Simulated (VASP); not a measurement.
# SnGe7 (P-43m) in VASP: relaxation of cell and atoms with PBEsol

Aim: the relaxation of cell and atoms of SnGe7 with PBEsol.

Everything below comes from runs of VASP 6.6.1. Logs are shortened: lines on timing, memory, paths and dates and some standing lists are left out, and cuts for length are marked.

### Step 1. The cell of the first run

It takes space group P-43m (No. 215, cubic). The conventional cell has a = 6.031 Å, b = 6.031 Å, c = 6.031 Å, α = 90.00°, β = 90.00°, γ = 90.00°. Within 3.4 Å of Ge (site symmetry 3m) lie 1 Sn at 2.61 Å and 3 Ge at 2.61 Å. Ge (site symmetry -42m) has 4 Ge at 2.61 Å within 3.4 Å. Within 3.4 Å of Sn (site symmetry -43m) lie 4 Ge at 2.61 Å.

### Step 2. Relaxation of cell and atoms, PBEsol

The input, INCAR:

```
PREC = Accurate ; ENCUT = 600
EDIFF = 1E-6 ; ISMEAR = 0
SIGMA = 0.1 ; LREAL = False
LASPH = True ; NELM = 80
ALGO = Normal ; ISIF = 3
LWAVE = False ; LCHARG = False
GGA = PS ; IBRION = 2
NSW = 100 ; EDIFFG = -0.005
```

The input, KPOINTS:

```
regular mesh
0
Gamma
  6 6 6
```

The input, POSCAR:

```
SnGe7
1.0
    6.0306865900      0.0000000000      0.0000000000
    0.0000000000     -6.0306865900      0.0000000000
    0.0000000000      0.0000000000     -6.0306865900
Ge Sn
7 1
Direct
    0.0000000000      0.5000000000      0.5000000000
    0.5000000000      0.0000000000      0.5000000000
    0.5000000000      0.5000000000      0.0000000000
    0.0000000000      0.0000000000      0.0000000000
    0.2500000000      0.2500000000      0.2500000000
    0.7500000000      0.7500000000      0.2500000000
    0.7500000000      0.2500000000      0.7500000000
    0.2500000000      0.7500000000      0.7500000000
```

Potentials or basis: VASP PAW PBE potentials, release 64 (Ge_d, Sn_d).

Run with:

```sh
cat potpaw_PBE.64/Ge_d/POTCAR potpaw_PBE.64/Sn_d/POTCAR > POTCAR
mpirun -np 1 vasp_std > vasp.out
```

OUTCAR:

```text
PREC = Accurate
   ENCUT = 600
   EDIFF = 1E-6
   ISMEAR = 0
   LREAL = False
   LASPH = True
   NELM = 80
   ISIF = 3
   GGA = PS
   IBRION = 2
   NSW = 100
   EDIFFG = -0.005

 ion  position               nearest neighbor table
   1  0.000  0.500  0.500-   5 2.61   6 2.61   7 2.61   8 2.61
   2  0.500  0.000  0.500-   5 2.61   6 2.61   7 2.61   8 2.61
   3  0.500  0.500  0.000-   5 2.61   6 2.61   7 2.61   8 2.61
   4  0.000  0.000  0.000-   5 2.61   6 2.61   7 2.61   8 2.61
   5  0.250  0.250  0.250-   1 2.61   2 2.61   3 2.61   4 2.61
   6  0.750  0.750  0.250-   1 2.61   2 2.61   3 2.61   4 2.61
   7  0.750  0.250  0.750-   1 2.61   2 2.61   3 2.61   4 2.61
   8  0.250  0.750  0.750-   1 2.61   2 2.61   3 2.61   4 2.61

  LATTYP: Found a simple cubic cell.
 ALAT       =     6.0306865900

  Lattice vectors:

 A1 = (   6.0306865900,   0.0000000000,   0.0000000000)
 A2 = (   0.0000000000,  -6.0306865900,   0.0000000000)
 A3 = (   0.0000000000,   0.0000000000,  -6.0306865900)

Analysis of symmetry for initial positions (statically):
=====================================================================
 Subroutine PRICEL returns:
 Original cell was already a primitive cell.

 Routine SETGRP: Setting up the symmetry group for a
 simple cubic supercell.

 Subroutine GETGRP returns: Found 24 space group operations
 (whereof  6 operations were pure point group operations)
 out of a pool of 48 trial point group operations.

The static configuration has the point symmetry C_3v.
 The point group associated with its full space group is T_d .

Analysis of symmetry for dynamics (positions and initial velocities):
=====================================================================
 Subroutine PRICEL returns:
 Original cell was already a primitive cell.

 Routine SETGRP: Setting up the symmetry group for a
 simple cubic supercell.

 Subroutine GETGRP returns: Found 24 space group operations
 (whereof  6 operations were pure point group operations)
 out of a pool of 48 trial point group operations.

The dynamic configuration has the point symmetry C_3v.
 The point group associated with its full space group is T_d .

 Subroutine INISYM returns: Found 24 space group operations
 (whereof  6 operations are pure point group operations),
 and found     1 'primitive' translations

----------------------------------------------------------------------------------------

                                     Primitive cell

  volume of cell :     219.3311

  direct lattice vectors                    reciprocal lattice vectors
     6.030686590  0.000000000  0.000000000     0.165818599  0.000000000  0.000000000
     0.000000000 -6.030686590  0.000000000     0.000000000 -0.165818599  0.000000000
     0.000000000  0.000000000 -6.030686590     0.000000000  0.000000000 -0.165818599

  length of vectors
     6.030686590  6.030686590  6.030686590     0.165818599  0.165818599  0.165818599

  position of ions in fractional coordinates (direct lattice)
     0.000000000  0.500000000  0.500000000
     0.500000000  0.000000000  0.500000000
     0.500000000  0.500000000  0.000000000
     0.000000000  0.000000000  0.000000000
     0.250000000  0.250000000  0.250000000
     0.750000000  0.750000000  0.250000000
     0.750000000  0.250000000  0.750000000
     0.250000000  0.750000000  0.750000000

  ion indices of the primitive-cell ions
   primitive index   ion index
                 1           1
                 2           2
                 3           3
                 4           4
                 5           5
                 6           6
                 7           7
                 8           8

----------------------------------------------------------------------------------------

 KPOINTS: regular mesh

Automatic generation of k-mesh.
 Grid dimensions read from file:
 generate k-points for:    6    6    6

 Generating k-lattice:

  Cartesian coordinates                     Fractional coordinates (reciprocal lattice)
     0.027636433  0.000000000  0.000000000     0.166666667  0.000000000  0.000000000
     0.000000000 -0.027636433  0.000000000     0.000000000  0.166666667  0.000000000
     0.000000000  0.000000000 -0.027636433     0.000000000  0.000000000  0.166666667

  Length of vectors
     0.027636433  0.027636433  0.027636433

  Shift w.r.t. Gamma in fractional coordinates (k-lattice)
     0.000000000  0.000000000  0.000000000

 Subroutine IBZKPT returns following result:
 ===========================================

 Found     20 irreducible k-points:

 Following reciprocal coordinates:
            Coordinates               Weight
  0.000000  0.000000  0.000000      1.000000
  0.166667  0.000000  0.000000      6.000000
  0.333333  0.000000  0.000000      6.000000
  0.500000  0.000000  0.000000      3.000000
  0.166667  0.166667  0.000000     12.000000
  0.333333  0.166667  0.000000     24.000000
[... 12 lines left out ...]
  0.500000  0.500000  0.333333      6.000000
  0.500000  0.500000  0.500000      1.000000
   k-points           NKPTS =     20   k-points in BZ     NKDIM =     20   number of bands    NBANDS=     67
   number of dos      NEDOS =    301   number of ions     NIONS =      8
   total plane-waves  NPLWV = 110592
   dimension x,y,z NGX =    48 NGY =   48 NGZ =   48
   dimension x,y,z NGXF=    96 NGYF=   96 NGZF=   96
   ions per type =               7   1
   NGX,Y,Z   is equivalent  to a cutoff of  13.23, 13.23, 13.23 a.u.
   NGXF,Y,Z  is equivalent  to a cutoff of  26.46, 26.46, 26.46 a.u.
 SYSTEM =  unknown system
   PREC   = accura    normal or accurate (medium, high low for compatibility)
   ISTART =      0    job   : 0-new  1-cont  2-samecut
   ICHARG =      2    charge: 1-file 2-atom 10-const
   ISPIN  =      1    spin polarized calculation?
   LNONCOLLINEAR =      F non collinear calculations
   LSORBIT =      F    spin-orbit coupling
   LASPH  =      T    aspherical Exc in radial PAW
   ENCUT  =  600.0 eV  44.10 Ry    6.64 a.u.  12.04 12.04 12.04*2*pi/ulx,y,z
   NELM   =     80;   NELMIN=  2; NELMDL= -5     # of ELM steps
   EDIFF  = 0.1E-05   stopping-criterion for ELM
   LREAL  =      F    real-space projection
   EDIFFG = -.5E-02   stopping-criterion for IOM
   NSW    =    100    number of steps for IOM
   IBRION =      2    ionic relax: 0-MD 1-quasi-New 2-CG
   NFREE  =      1    steps in history (QN), initial steepest desc. (CG)
   ISIF   =      3    stress and relaxation
   ISYM   =      2    0-nonsym 1-usesym 2-fastsym
   POTIM  = 0.5000    time-step for ionic-motion
   TEBEG  =    0.0;   TEEND  =   0.0 temperature during run
   PSTRESS=    0.0 pullay stress
   NELECT =     112.0000    total number of electrons
   NUPDOWN=      -1.0000    fix difference up-down
   EMIN   =  10.00;   EMAX   =-10.00  energy-range for DOS
   EFERMI =   0.00;   METHOD = LEGACY
   ISMEAR =     0;   SIGMA  =   0.10  broadening in eV -4-tet -1-fermi 0-gaus
   EFERMI_NEDOS =   21; number of points for ismear=-14 and -15
   IALGO  =     38    algorithm
   IMIX   =      4    mixing-type and parameters
     AMIX     =   0.40;   BMIX     =  1.00
     AMIX_MAG =   1.60;   BMIX_MAG =  1.00
  volume/ion in A,a.u.               =      27.42       185.01
  Fermi-wavevector in a.u.,A,eV,Ry     =   1.308521  2.472746 23.296271  1.712228
  Thomas-Fermi vector in A             =   2.439182
   LORBIT       =      0    0 simple, 1 ext, 2 COOP (PROOUT), +10 PAW based schemes
   GGA     = PS    functional components
   LHFCALC =     F    Hartree Fock is set to
   AEXX    =    0.0000 exact exchange contribution
   IVDW    =     0    specifies the selected vdW correction
   LEPSILON=     F    determine dielectric tensor
   LRPA    =     F    only Hartree local field effects (RPA)
 conjugate gradient relaxation of ions
 non-spin polarized calculation
 Gauss-broadening in eV      SIGMA  =   0.10
  energy-cutoff  :      600.00
  volume of cell :      219.33
 maximum number of plane-waves:      7400
   NGX = 25   NGY = 25   NGZ = 25

--------------------------------------- Ionic step        1  -------------------------------------------

 number of electron     111.9999932 magnetization

 Free energy of the ion-electron system (eV)
  ---------------------------------------------------
  ext. energy  EPLUGINS =         0.00000000
  ---------------------------------------------------
  free energy    TOTEN  =       -37.89557060 eV

  energy without entropy =      -37.89027995  energy(sigma->0) =      -37.89292528

 E-fermi :   3.6680     XC(G=0):  -9.3610

 val. band max:        3.6493876429   @ k =   0.1667   0.1667   0.0000
 cond. band min:       3.6763598685   @ k =   0.3333   0.3333   0.3333
 fundamental gap:      0.0269722256
 Fermi energy:         3.6680144555

 k-point     1 :       0.0000    0.0000    0.0000
  band No.  band energies     occupation
      1     -20.8517      2.00000
      2     -20.8517      2.00000
      3     -20.8517      2.00000
      4     -20.8395      2.00000
      5     -20.8395      2.00000
      6     -20.8395      2.00000
[... 1508 lines left out ...]
  FREE ENERGIE OF THE ION-ELECTRON SYSTEM (eV)
  ---------------------------------------------------
  free  energy   TOTEN  =       -38.4925486721 eV

  energy  without entropy=      -38.4904360736  energy(sigma->0) =      -38.49149237

[... ionic steps 4 to 18 ...]

--------------------------------------- Ionic step       19  -------------------------------------------

 number of electron     112.0000063 magnetization

------------------------ aborting loop because EDIFF is reached ----------------------------------------

  FORCE on cell =-STRESS in cart. coord.  units (eV):
  Direction    XX          YY          ZZ          XY          YZ          ZX
  --------------------------------------------------------------------------------------
  -------------------------------------------------------------------------------------
  Total       -0.0501486     -0.0501486     -0.0501486      0.0000000      0.0000000      0.0000000
  in kB       -0.4140970     -0.4140970     -0.4140970      0.0000000      0.0000000      0.0000000
  external PRESSURE =      -0.4140970 kB  Pullay stress =       0.0000000 kB
[... 69 lines left out ...]
  energy  without entropy=      -38.5489812128  energy(sigma->0) =      -38.55005137

--------------------------------------- Ionic step       21  -------------------------------------------

 number of electron     112.0000062 magnetization

 Free energy of the ion-electron system (eV)
  ---------------------------------------------------
  ext. energy  EPLUGINS =         0.00000000
  ---------------------------------------------------
  free energy    TOTEN  =       -38.55112146 eV

  energy without entropy =      -38.54898117  energy(sigma->0) =      -38.55005132

 E-fermi :   4.8638     XC(G=0):  -9.9222

 val. band max:        4.7788616659   @ k =   0.1667   0.1667   0.0000
 cond. band min:       4.9380990888   @ k =   0.0000   0.0000   0.0000
 fundamental gap:      0.1592374229
 Fermi energy:         4.8637648496

 k-point     1 :       0.0000    0.0000    0.0000
  band No.  band energies     occupation
      1     -19.9054      2.00000
      2     -19.9054      2.00000
      3     -19.9054      2.00000
      4     -19.8798      2.00000
      5     -19.8798      2.00000
      6     -19.8798      2.00000
[... 1424 lines left out ...]
  FREE ENERGIE OF THE ION-ELECTRON SYSTEM (eV)
  ---------------------------------------------------
  free  energy   TOTEN  =       -38.5511214629 eV

  energy  without entropy=      -38.5489811673  energy(sigma->0) =      -38.55005132

 reached required accuracy - stopping structural energy minimisation
```

Run time: 29 min. Hardware: 1 thread of Intel Xeon 6975P-C (Granite Rapids), shared host; peak memory 0.53 GiB.

What came out:

| Property | Result |
| --- | --- |
| Free energy | -38.5511 eV |
| Relaxed volume | 24.25 Å³/atom |
| Relaxed cell | a = 5.789 Å, b = 5.789 Å, c = 5.789 Å, α = 90.00°, β = 90.00°, γ = 90.00° |
| Space group after relaxing (to 0.1 Å) | P-43m (No. 215) |
| Energy gained by relaxing | 81.9 meV/atom |
| Ionic steps | 21 |
| Pressure after relaxing | 0.0 GPa |
| Band gap on the k mesh | zero (bands 56 and 57 overlap by 0.21 eV) |

Step by step:
```tsv
step	energy change (eV)	largest force (eV/Å)	pressure (GPa)	volume (Å³)
1	0.0000	0.9430	-5.37	219.33
2	-0.5958	0.6389	1.20	191.44
3	-0.5970	0.6597	0.63	192.71
4	-0.5969	0.6476	0.76	192.20
5	-0.6530	0.1113	0.34	193.16
6	-0.6551	0.0066	0.27	193.38
7	-0.6551	0.0186	0.13	193.41
8	-0.6555	0.0059	0.08	193.99
9	-0.6542	0.0150	-0.30	195.17
10	-0.6555	0.0051	-0.10	194.23
11	-0.6555	0.0098	-0.05	194.10
12	-0.6555	0.0094	0.09	194.06
13	-0.6555	0.0041	-0.08	194.09
14	-0.6554	0.0045	0.13	193.70
15	-0.6555	0.0060	0.05	193.98
16	-0.6556	0.0075	0.02	194.02
17	-0.6556	0.0065	-0.06	194.04
18	-0.6556	0.0039	0.05	194.02
19	-0.6556	0.0059	-0.04	194.03
20	-0.6556	0.0047	-0.04	194.03
21	-0.6556	0.0042	-0.01	194.02
```

Final structure:
```
CELL_PARAMETERS angstrom
5.78920 0.00000 0.00000
0.00000 -5.78920 0.00000
0.00000 0.00000 -5.78920
ATOMIC_POSITIONS crystal
Ge 0.99148 0.49148 0.49148
Ge 0.50852 0.00852 0.49148
Ge 0.50852 0.49148 0.00852
Ge 0.99148 0.00852 0.00852
Ge 0.25000 0.25000 0.25000
Ge 0.75000 0.75000 0.25000
Ge 0.75000 0.25000 0.75000
Sn 0.25000 0.75000 0.75000
```

Caveat: semilocal functionals underestimate gaps, and a narrow one can read as zero; the PAW data sets were made with another functional, which shifts forces and pressure a little; spin-orbit coupling is left out, which moves the levels of the heavy elements.

The gap in the log of VASP goes by the Fermi energy; the results here count the filled bands.